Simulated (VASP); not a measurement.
BN: elastic constants with r2SCAN

BN:

```xyz
4
Lattice="2.4928 0.0000 0.0000 -1.2464 2.1588 0.0000 0.0000 0.0000 6.2214" Properties=species:S:1:pos:R:3 pbc="T T T"
B     0.0000    1.4392    1.5554
B     1.2464    0.7196    4.6661
N     0.0000    1.4392    4.6661
N     1.2464    0.7196    1.5554
```

| Property | Result |
| --- | --- |
| Program | VASP 6.6.1 |
| Task | elastic constants |
| Functional | r2SCAN |
| Potentials or basis | VASP PAW PBE potentials, release 64 (B, N) |
| Cutoff | 660 eV |
| k mesh | 10 × 10 × 4 |
| Occupations | gaussian, width 0.01 eV |
| Spin | no spin polarisation |
| Dipole correction | no |
| Ions in elastic constants | relaxed |
| Further INCAR settings | ALGO = Normal; EDIFF = 1e-08; IBRION = 6; POTIM = 0.015; NSW = 1; ISIF = 3 |

The voigt bulk modulus is 281 GPa and the highest phonon frequency at Γ, LO-TO splitting left out is 1383 cm⁻¹.

Phonon frequencies in cm⁻¹ (negative: imaginary):
```
              q point                                  frequencies
(0.000, 0.000, 0.000)  0 0 0 67 67 173 745 824 1382 1382 1383 1383
```

Elastic tensor in Voigt notation (GPa, in the Cartesian axes of the cell as first typed):
```
994 227   7   0   0   0
227 994   7   0   0   0
  7   7  63   0   0   0
  0   0   0   9   0   0
  0   0   0   0   9   0
  0   0   0   0   0 384
```

Clamped-ion elastic tensor (GPa):
```
1034  187    7    0    0    0
 187 1034    7    0    0    0
   7    7   63    0    0    0
   0    0    0    9    0    0
   0    0    0    0    9    0
   0    0    0    0    0  423
```

Wall time 18 min on 4 MPI ranks on Intel(R) Xeon(R) Platinum 8559C (Emerald Rapids), with other jobs on the host, peak memory 0.29 GiB a rank.

Note on the elastic constants: the pressures along x, y and z are 4.8, 4.8 and 3.8 GPa, from OUTCAR's first "in kB" line. VASP's IBRION = 6 tables leave the pressure out of the nine constants of the upper-left block (C11, C12, …, C33). This is a convention, and it matters only for a stressed cell: the moduli and the test of stability need the slopes of stress against strain, which include it. So each of those nine had the mean of the pressures along its two axes added, and the others, such as C44, are unchanged. For a stress that isn't hydrostatic this is approximate, and the constants may still be off by about 0.99 GPa. That makes C11 994 GPa in place of 989, and the Voigt bulk modulus 281 GPa in place of 277.

Caveat: the cell is under stress, which shifts elastic constants; the PAW data sets were made with another functional, which shifts forces and pressure a little.
